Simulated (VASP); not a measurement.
A run of VASP 6.6.1 is set up as follows.

Contents of INCAR:

```
SYSTEM = Al2Ru
  ALGO = Normal
  EDIFF = 1E-7
  ENCUT = 520
  ISIF = 2
  ISMEAR = 0
  LASPH = .TRUE.
  LCHARG = .FALSE.
  LREAL = .FALSE.
  LWAVE = .FALSE.
  NBANDS = 29
  NELM = 60
  PREC = Accurate
  SIGMA = 0.03
```

KPOINTS

```
k-points
0
G
  10 10 10
  0 0 0
```

File POSCAR:

```
Al2Ru
1.0
    0.0000000000      3.7505051395      4.1232131840
    2.4930593846      0.0000000000      4.1232131840
    2.4930593846      3.7505051395      0.0000000000
Al Ru
4 2
Direct
    0.0788992938      0.4211007062      0.0788992938
    0.4211007062      0.0788992938      0.4211007062
    0.1711007062      0.8288992938      0.1711007062
    0.8288992938      0.1711007062      0.8288992938
    0.7500000000      0.7500000000      0.7500000000
    0.5000000000      0.5000000000      0.5000000000
```

Potentials or basis: VASP PAW LDA potentials, release 64 (Al, Ru_pv).

Command:

```console
$ cat potpaw_LDA.64/Al/POTCAR potpaw_LDA.64/Ru_pv/POTCAR > POTCAR
$ mpirun -np 1 vasp_std > vasp.out
```

Question: Estimate the pressure.

Answer: 11.0 GPa.

Question: Estimate the largest force.

Answer: 0.387 eV/Å.

Question: Estimate the band gap on the k mesh.

Answer: 0.41 eV (least direct gap 1.18 eV).

Forces in eV/Å, atoms in the order of the input:
```
Al   0.000 -0.387  0.000
Al   0.000  0.387  0.000
Al   0.000  0.387  0.000
Al   0.000 -0.387  0.000
Ru   0.000  0.000  0.000
Ru   0.000  0.000  0.000
```

Caveat: the stress differs along the axes, from -13 to 24 GPa. A k mesh can miss the band edges.

Timing: the LDA single point behind this (6 atoms in its input) took 7.2 min of wall time on one MPI rank of Intel Xeon Platinum 8559C (Emerald Rapids). The host was shared, so the time is rough.
